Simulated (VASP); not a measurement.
**Sn2HBr3: single point with PBE**

Sn2HBr3:

```
CELL_PARAMETERS angstrom
4.83657 0.00000 0.00000
0.00000 1.88566 9.40289
0.00000 -1.88566 9.40289
ATOMIC_POSITIONS crystal
Sn 0.00000 0.13760 0.13760
Sn 0.50000 0.89134 0.89134
H 0.00000 0.68791 0.68791
Br 0.50000 0.27562 0.27562
Br 0.00000 0.42477 0.42477
Br 0.50000 0.58253 0.58253
```

The cell was generated, and may not be a known phase.

- Program: VASP 6.6.1
- Task: single point
- Functional: PBE
- Potentials or basis: VASP PAW PBE potentials, release 64 (Sn_d, H, Br)
- Cutoff: 500 eV
- k mesh: 3 × 3 × 3
- Occupations: gaussian, width 0.15 eV
- Spin: no spin polarisation

```
Pressure               : -0.3 GPa
Largest force          : 0.030 eV/Å
Band gap on the k mesh : 0.70 eV (least direct gap 1.13 eV)
```

Forces on the atoms (eV/Å):
```
Sn   0.000  0.000  0.017
Sn   0.000  0.000  0.016
H    0.000  0.000 -0.030
Br   0.000  0.000 -0.006
Br   0.000  0.000 -0.022
Br   0.000  0.000  0.025
```

Stress tensor (GPa, compression positive):
```
-0.28  0.00  0.00
 0.00 -0.54  0.00
 0.00  0.00 -0.03
```

Levels at points of the mesh, in eV from the valence-band top:
| k point | band 21 | band 22 | band 23 | band 24 | band 25 | band 26 | band 27 | band 28 | band 29 | band 30 |
| --- | --- | --- | --- | --- | --- | --- | --- | --- | --- | --- |
| (0.00, 0.00, 0.00) | -2.97 | -2.43 | -2.00 | -1.74 | -0.90 | 1.78 | 2.85 | 3.37 | 3.61 | 3.84 |

Wall time 47 s on 1 thread of Intel(R) Xeon(R) Processor (Emerald Rapids), with other jobs on the host, peak memory 0.43 GiB.

Caveat: the k points lie up to 0.57 Å⁻¹ apart; semilocal functionals underestimate gaps, and a narrow one can read as zero; spin-orbit coupling is left out, which moves the levels of the heavy elements. A k mesh can miss the band edges.
